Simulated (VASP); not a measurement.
# CsI in VASP: notebook

Runs on CsI. Level: LDA. Tasks: single point.

All numbers are computed with VASP 6.6.1; they aren't measurements. Logs are shortened: lines on timing, memory, paths and dates and some standing lists are left out, and cuts for length are marked.

## 1. The cell of the first run

It takes space group R-3m (No. 166, trigonal). The conventional cell has a = 6.209 Å, b = 6.209 Å, c = 7.662 Å, α = 90.00°, β = 90.00°, γ = 120.00°. Within 5.0 Å of Cs (site symmetry -3m) lie 8 I at 3.81 to 3.83 Å and 6 Cs at 4.40 Å. I (site symmetry -3m) has 8 Cs at 3.81 to 3.83 Å and 6 I at 4.40 Å within 5.0 Å.

## 2. Single point, LDA (equal xy, yz and zx engineering shears of +0.5 %)

File INCAR:

```
PREC = Accurate
ENCUT = 500
EDIFF = 1E-6
ISMEAR = 0
SIGMA = 0.01
LREAL = F
LASPH = T
NELM = 120
ALGO = Normal
ISIF = 2
LWAVE = F
LCHARG = F
GGA = CA
NBANDS = 15
GGA_COMPAT = F
```

File KPOINTS:

```
regular mesh
0
Gamma
  6 6 6
```

File POSCAR:

```
CsI
1.0
    4.4017060310      0.0110042651      0.0110042651
    0.0110042651      4.4017060310      0.0110042651
    0.0110042651      0.0110042651      4.4017060310
Cs I
1 1
Direct
    0.0000000000      0.0000000000      0.0000000000
    0.5000000000      0.5000000000      0.5000000000
```

Potentials or basis: VASP PAW LDA potentials, release 64 (Cs_sv, I).

On the command line:

```
$ cat potpaw_LDA.64/Cs_sv/POTCAR potpaw_LDA.64/I/POTCAR > POTCAR
$ mpirun -np 1 vasp_std > vasp.out
```

OUTCAR:

```text
PREC = Accurate
   ENCUT = 500
   EDIFF = 1E-6
   ISMEAR = 0
   LREAL = F
   LASPH = T
   NELM = 120
   ISIF = 2
   GGA = CA

 ion  position               nearest neighbor table
   1  0.000  0.000  0.000-
   2  0.500  0.500  0.500-

  LATTYP: Found a trigonal (rhomboedric) cell.
 ALAT       =     4.4017335416
 COS(alpha) =     0.0050061874

  Lattice vectors:

 A1 = (   4.4017060310,   0.0110042651,   0.0110042651)
 A2 = (   0.0110042651,   4.4017060310,   0.0110042651)
 A3 = (   0.0110042651,   0.0110042651,   4.4017060310)

Analysis of symmetry for initial positions (statically):
=====================================================================
 Subroutine PRICEL returns:
 Original cell was already a primitive cell.

 Routine SETGRP: Setting up the symmetry group for a
 trigonal (rhombohedral) supercell.

 Subroutine GETGRP returns: Found 12 space group operations
 (whereof 12 operations were pure point group operations)
 out of a pool of 12 trial point group operations.

The static configuration has the point symmetry D_3d.

Analysis of symmetry for dynamics (positions and initial velocities):
=====================================================================
 Subroutine PRICEL returns:
 Original cell was already a primitive cell.

 Routine SETGRP: Setting up the symmetry group for a
 trigonal (rhombohedral) supercell.

 Subroutine GETGRP returns: Found 12 space group operations
 (whereof 12 operations were pure point group operations)
 out of a pool of 12 trial point group operations.

The dynamic configuration has the point symmetry D_3d.

 Subroutine INISYM returns: Found 12 space group operations
 (whereof 12 operations are pure point group operations),
 and found     1 'primitive' translations

----------------------------------------------------------------------------------------

                                     Primitive cell

  volume of cell :      85.2815

  direct lattice vectors                    reciprocal lattice vectors
     4.401706031  0.011004265  0.011004265     0.227187473 -0.000566552 -0.000566552
     0.011004265  4.401706031  0.011004265    -0.000566552  0.227187473 -0.000566552
     0.011004265  0.011004265  4.401706031    -0.000566552 -0.000566552  0.227187473

  length of vectors
     4.401733542  4.401733542  4.401733542     0.227188886  0.227188886  0.227188886

  position of ions in fractional coordinates (direct lattice)
     0.000000000  0.000000000  0.000000000
     0.500000000  0.500000000  0.500000000

  ion indices of the primitive-cell ions
   primitive index   ion index
                 1           1
                 2           2

----------------------------------------------------------------------------------------

 KPOINTS: regular mesh

Automatic generation of k-mesh.
 Grid dimensions read from file:
 generate k-points for:    6    6    6

 Generating k-lattice:

  Cartesian coordinates                     Fractional coordinates (reciprocal lattice)
     0.037864579 -0.000094425 -0.000094425     0.166666667 -0.000000000 -0.000000000
    -0.000094425  0.037864579 -0.000094425    -0.000000000  0.166666667 -0.000000000
    -0.000094425 -0.000094425  0.037864579    -0.000000000 -0.000000000  0.166666667

  Length of vectors
     0.037864814  0.037864814  0.037864814

  Shift w.r.t. Gamma in fractional coordinates (k-lattice)
     0.000000000  0.000000000  0.000000000

 Subroutine IBZKPT returns following result:
 ===========================================

 Found     32 irreducible k-points:

 Following reciprocal coordinates:
            Coordinates               Weight
  0.000000  0.000000  0.000000      1.000000
  0.166667 -0.000000  0.000000      6.000000
  0.333333  0.000000  0.000000      6.000000
  0.500000  0.000000  0.000000      3.000000
  0.166667  0.166667 -0.000000      6.000000
  0.333333  0.166667  0.000000     12.000000
[... 16 lines left out ...]
  0.500000  0.500000  0.166667      6.000000
 -0.333333  0.500000  0.166667     12.000000
 [... further k-points ...]
   k-points           NKPTS =     32   k-points in BZ     NKDIM =     32   number of bands    NBANDS=     15
   number of dos      NEDOS =    301   number of ions     NIONS =      2
   total plane-waves  NPLWV =  32768
   dimension x,y,z NGX =    32 NGY =   32 NGZ =   32
   dimension x,y,z NGXF=    64 NGYF=   64 NGZF=   64
   ions per type =               1   1
   NGX,Y,Z   is equivalent  to a cutoff of  12.09, 12.09, 12.09 a.u.
   NGXF,Y,Z  is equivalent  to a cutoff of  24.17, 24.17, 24.17 a.u.
 SYSTEM =  unknown system
   PREC   = accura    normal or accurate (medium, high low for compatibility)
   ISTART =      0    job   : 0-new  1-cont  2-samecut
   ICHARG =      2    charge: 1-file 2-atom 10-const
   ISPIN  =      1    spin polarized calculation?
   LNONCOLLINEAR =      F non collinear calculations
   LSORBIT =      F    spin-orbit coupling
   LASPH  =      T    aspherical Exc in radial PAW
   ENCUT  =  500.0 eV  36.75 Ry    6.06 a.u.   8.03  8.03  8.03*2*pi/ulx,y,z
   NELM   =    120;   NELMIN=  2; NELMDL= -5     # of ELM steps
   EDIFF  = 0.1E-05   stopping-criterion for ELM
   LREAL  =      F    real-space projection
   EDIFFG = 0.1E-04   stopping-criterion for IOM
   NSW    =      0    number of steps for IOM
   IBRION =     -1    ionic relax: 0-MD 1-quasi-New 2-CG
   NFREE  =      0    steps in history (QN), initial steepest desc. (CG)
   ISIF   =      2    stress and relaxation
   ISYM   =      2    0-nonsym 1-usesym 2-fastsym
   POTIM  = 0.5000    time-step for ionic-motion
   TEBEG  =    0.0;   TEEND  =   0.0 temperature during run
   PSTRESS=    0.0 pullay stress
   NELECT =      16.0000    total number of electrons
   NUPDOWN=      -1.0000    fix difference up-down
   EMIN   =  10.00;   EMAX   =-10.00  energy-range for DOS
   EFERMI =   0.00;   METHOD = LEGACY
   ISMEAR =     0;   SIGMA  =   0.01  broadening in eV -4-tet -1-fermi 0-gaus
   EFERMI_NEDOS =   21; number of points for ismear=-14 and -15
   IALGO  =     38    algorithm
   IMIX   =      4    mixing-type and parameters
     AMIX     =   0.40;   BMIX     =  1.00
     AMIX_MAG =   1.60;   BMIX_MAG =  1.00
  volume/ion in A,a.u.               =      42.64       287.75
  Fermi-wavevector in a.u.,A,eV,Ry     =   0.937195  1.771041 11.950459  0.878334
  Thomas-Fermi vector in A             =   2.064281
   LORBIT       =      0    0 simple, 1 ext, 2 COOP (PROOUT), +10 PAW based schemes
   GGA     = CA    functional components
   LHFCALC =     F    Hartree Fock is set to
   AEXX    =    0.0000 exact exchange contribution
   IVDW    =     0    specifies the selected vdW correction
   LEPSILON=     F    determine dielectric tensor
   LRPA    =     F    only Hartree local field effects (RPA)
 non-spin polarized calculation
 Gauss-broadening in eV      SIGMA  =   0.01
  energy-cutoff  :      500.00
  volume of cell :       85.28
 maximum number of plane-waves:      2188
   NGX = 17   NGY = 17   NGZ = 17

 number of electron      15.9999995 magnetization

 Free energy of the ion-electron system (eV)
  ---------------------------------------------------
  ext. energy  EPLUGINS =         0.00000000
  ---------------------------------------------------
  free energy    TOTEN  =        -6.18689551 eV

  energy without entropy =       -6.18689551  energy(sigma->0) =       -6.18689551

 E-fermi :   1.4611     XC(G=0):  -8.5348

 val. band max:        1.3780787989   @ k =   0.5000   0.5000   0.0000
 cond. band min:       5.1482312479   @ k =   0.0000   0.0000   0.0000
 fundamental gap:      3.7701524490
 Fermi energy:         1.4611391022

 k-point     1 :       0.0000    0.0000    0.0000
  band No.  band energies     occupation
      1     -18.8553      2.00000
      2      -9.5254      2.00000
      3      -5.5393      2.00000
      4      -5.5393      2.00000
      5      -5.5310      2.00000
      6       1.3137      2.00000
      7       1.3176      2.00000
      8       1.3176      2.00000
      9       5.1482      0.00000
     10       5.1482      0.00000
     11       5.3227      0.00000
     12       9.2687      0.00000
     13       9.2687      0.00000
     14       9.3222      0.00000
     15      11.8340      0.00000

 k-point     2 :       0.1667   -0.0000    0.0000
  band No.  band energies     occupation
      1     -18.8447      2.00000
      2      -9.5359      2.00000
      3      -5.5873      2.00000
      4      -5.5135      2.00000
      5      -5.5085      2.00000
      6       0.7087      2.00000
      7       1.2505      2.00000
      8       1.2539      2.00000
      9       5.3305      0.00000
     10       5.7569      0.00000
     11       6.1277      0.00000
     12       9.1839      0.00000
     13       9.1927      0.00000
     14       9.4286      0.00000
     15      10.4128      0.00000

 k-point     3 :       0.3333    0.0000    0.0000
  band No.  band energies     occupation
      1     -18.8232      2.00000
      2      -9.5618      2.00000
      3      -5.6630      2.00000
      4      -5.4604      2.00000
      5      -5.4568      2.00000
      6      -0.1723      2.00000
      7       1.1125      2.00000
      8       1.1275      2.00000
      9       5.8352      0.00000
     10       7.1453      0.00000
     11       7.6112      0.00000
     12       8.7881      0.00000
     13       9.2349      0.00000
     14       9.2697      0.00000
     15       9.7838      0.00000
[... 343 lines left out ...]
 k-point    23 :       0.5000    0.5000    0.1667
  band No.  band energies     occupation
      1     -18.7666      2.00000
      2      -9.2695      2.00000
      3      -6.0390      2.00000
      4      -6.0370      2.00000
      5      -5.5110      2.00000
      6       0.2466      2.00000
      7       0.2565      2.00000
      8       0.8431      2.00000
      9       5.9532      0.00000
     10       7.0614      0.00000
     11       7.5667      0.00000
     12       7.5805      0.00000
     13      11.2312      0.00000
     14      11.2623      0.00000
     15      11.5201      0.00000

 k-point    24 :      -0.3333    0.5000    0.1667
  band No.  band energies     occupation
      1     -18.7758      2.00000
      2      -9.3350      2.00000
      3      -5.9677      2.00000
      4      -5.9000      2.00000
      5      -5.5347      2.00000
      6       0.1391      2.00000
      7       0.3494      2.00000
      8       0.9460      2.00000
      9       6.2197      0.00000
     10       6.9670      0.00000
     11       7.5617      0.00000
     12       8.1441      0.00000
     13       9.5962      0.00000
     14      10.5223      0.00000
     15      11.3563      0.00000

 [... further k-points ...]

------------------------ aborting loop because EDIFF is reached ----------------------------------------

  FORCE on cell =-STRESS in cart. coord.  units (eV):
  Direction    XX          YY          ZZ          XY          YZ          ZX
  --------------------------------------------------------------------------------------
  -------------------------------------------------------------------------------------
  Total        0.0404281      0.0404281      0.0404281     -0.0277199     -0.0277199     -0.0277199
  in kB        0.7595194      0.7595194      0.7595194     -0.5207708     -0.5207708     -0.5207708
  external PRESSURE =       0.7595194 kB  Pullay stress =       0.0000000 kB

 VOLUME and BASIS-vectors are now :
 -----------------------------------------------------------------------------
  energy-cutoff  :      500.00
  volume of cell :       85.28
      direct lattice vectors                 reciprocal lattice vectors
     4.401706031  0.011004265  0.011004265     0.227187473 -0.000566552 -0.000566552
     0.011004265  4.401706031  0.011004265    -0.000566552  0.227187473 -0.000566552
     0.011004265  0.011004265  4.401706031    -0.000566552 -0.000566552  0.227187473

 POSITION                                       TOTAL-FORCE (eV/Angst)
 -----------------------------------------------------------------------------------
      0.00000      0.00000      0.00000         0.000000      0.000000      0.000000
      2.21186      2.21186      2.21186        -0.000000     -0.000000      0.000000
 -----------------------------------------------------------------------------------
    total drift:                                0.000000      0.000000     -0.000000

  FREE ENERGIE OF THE ION-ELECTRON SYSTEM (eV)
  ---------------------------------------------------
  free  energy   TOTEN  =        -6.1868955064 eV

  energy  without entropy=       -6.1868955064  energy(sigma->0) =       -6.18689551
```

Run time: 25 s. Hardware: 1 thread of Intel Xeon 8259CL, shared host; peak memory 0.17 GiB.

Results:

- Free energy: -6.1869 eV
- Pressure: 0.1 GPa
- Band gap on the k mesh: 3.77 eV (least direct gap 3.83 eV)

Levels at points of the mesh, in eV from the valence-band top:
```csv
k point,band 5,band 6,band 7,band 8,band 9,band 10,band 11,band 12
"(0.00, 0.00, 0.00)",-6.91,-0.06,-0.06,-0.06,3.77,3.77,3.94,7.89
"(0.50, 0.00, 0.00)",-6.81,-1.91,-0.34,-0.32,4.90,6.58,6.75,7.02
"(0.50, 0.50, 0.00)",-6.75,-0.95,-0.93,0.00,3.96,4.77,5.97,5.98
"(0.50, 0.50, 0.50)",-7.27,-1.66,-1.65,-1.65,7.31,7.38,7.38,8.23
```

Caveat: the cell differs from its parent crystal (equal xy, yz and zx engineering shears of +0.5 %); spin-orbit coupling is left out, which moves the levels of the heavy elements. A k mesh can miss the band edges.

## 3. Single point, LDA (0.01, 0.01] A)

File INCAR:

```
PREC = Accurate
ENCUT = 500
EDIFF = 1E-6
ISMEAR = 0
SIGMA = 0.01
LREAL = False
LASPH = True
NELM = 120
ALGO = Normal
ISIF = 2
LWAVE = False
LCHARG = True
LELF = True
LVHAR = True
NBANDS = 15
GGA_COMPAT = False
```

File KPOINTS:

```
Automatic mesh
0
Gamma
  6 6 6
```

File POSCAR:

```
CsI
1.0
    4.4017060310      0.0000000000      0.0000000000
    0.0000000000      4.4017060310      0.0000000000
    0.0000000000      0.0000000000      4.4017060310
Cs I
1 1
Direct
    0.0022718464      0.0022718464      0.0022718464
    0.5000000000      0.5000000000      0.5000000000
```

Potentials or basis: VASP PAW LDA potentials, release 64 (Cs_sv, I).

On the command line:

```
$ cat potpaw_LDA.64/Cs_sv/POTCAR potpaw_LDA.64/I/POTCAR > POTCAR
$ mpirun -np 1 vasp_std > vasp.out
```

Run time: 26 s. Hardware: 1 thread of Intel Xeon 8259CL, shared host; peak memory 0.17 GiB.

The run converged. Its results:

| Item | Value |
| --- | --- |
| Free energy | -6.1869 eV |
| Pressure | 0.1 GPa |
| Largest force | 0.020 eV/Å |
| Band gap on the k mesh | 3.77 eV (least direct gap 3.83 eV) |

Forces in eV/Å, atoms in the order of the input:
```
Cs  -0.011 -0.011 -0.011
I    0.011  0.011  0.011
```

Levels at points of the mesh, in eV from the valence-band top:
```
           k point  band 5  band 6  band 7  band 8  band 9  band 10  band 11  band 12
(0.00, 0.00, 0.00)   -6.91   -0.06   -0.06   -0.06    3.77     3.77     3.94     7.91
(0.50, 0.00, 0.00)   -6.81   -1.91   -0.33   -0.33    4.90     6.58     6.75     7.02
(0.50, 0.50, 0.00)   -6.75   -0.94   -0.94    0.00    3.97     4.77     5.98     5.98
(0.50, 0.50, 0.50)   -7.27   -1.65   -1.65   -1.65    7.35     7.36     7.36     8.28
```

Caveat: the cell differs from its parent crystal (0.01, 0.01] A); spin-orbit coupling is left out, which moves the levels of the heavy elements.

## 4. Single point, LDA (-0.01, -0.01] A)

File INCAR:

```
SYSTEM = CsI
PREC = Accurate
ENCUT = 500
EDIFF = 1E-6
ISMEAR = 0
SIGMA = 0.01
LREAL = .False.
LASPH = .True.
NELM = 120
ALGO = Normal
ISIF = 2
LWAVE = .False.
LCHARG = .False.
NBANDS = 15
GGA_COMPAT = .False.
```

File KPOINTS:

```
Automatic mesh
0
Gamma
  6 6 6
  0 0 0
```

POSCAR, as its differences from that of step 3:

```diff
@@ -8,3 +8,3 @@
 Direct
-    0.0022718464      0.0022718464      0.0022718464
+   -0.0022718464     -0.0022718464     -0.0022718464
     0.5000000000      0.5000000000      0.5000000000
```

On the command line:

```
$ cat potpaw_LDA.64/Cs_sv/POTCAR potpaw_LDA.64/I/POTCAR > POTCAR
$ mpirun -np 1 vasp_std > vasp.out
```

Run time: 26 s. Hardware: 1 thread of Intel Xeon 8259CL, shared host; peak memory 0.17 GiB.

It converged, with:

| Property | Result |
| --- | --- |
| Free energy | -6.1869 eV |
| Pressure | 0.1 GPa |
| Largest force | 0.020 eV/Å |
| Band gap on the k mesh | 3.77 eV (least direct gap 3.83 eV) |

Forces on the atoms (eV/Å):
```
Cs   0.011  0.011  0.011
I   -0.011 -0.011 -0.011
```

Levels at points of the mesh, in eV from the valence-band top:
| k point | band 6 | band 7 | band 8 | band 9 | band 10 | band 11 |
| --- | --- | --- | --- | --- | --- | --- |
| (0.00, 0.00, 0.00) | -0.06 | -0.06 | -0.06 | 3.77 | 3.77 | 3.94 |
| (0.50, 0.00, 0.00) | -1.91 | -0.33 | -0.33 | 4.90 | 6.58 | 6.75 |
| (0.50, 0.50, 0.00) | -0.94 | -0.94 | 0.00 | 3.97 | 4.77 | 5.98 |
| (0.50, 0.50, 0.50) | -1.65 | -1.65 | -1.65 | 7.35 | 7.36 | 7.36 |

Caveat: the cell differs from its parent crystal (-0.01, -0.01] A); spin-orbit coupling is left out, which moves the levels of the heavy elements.

(Part 1 of 2 ends here.)
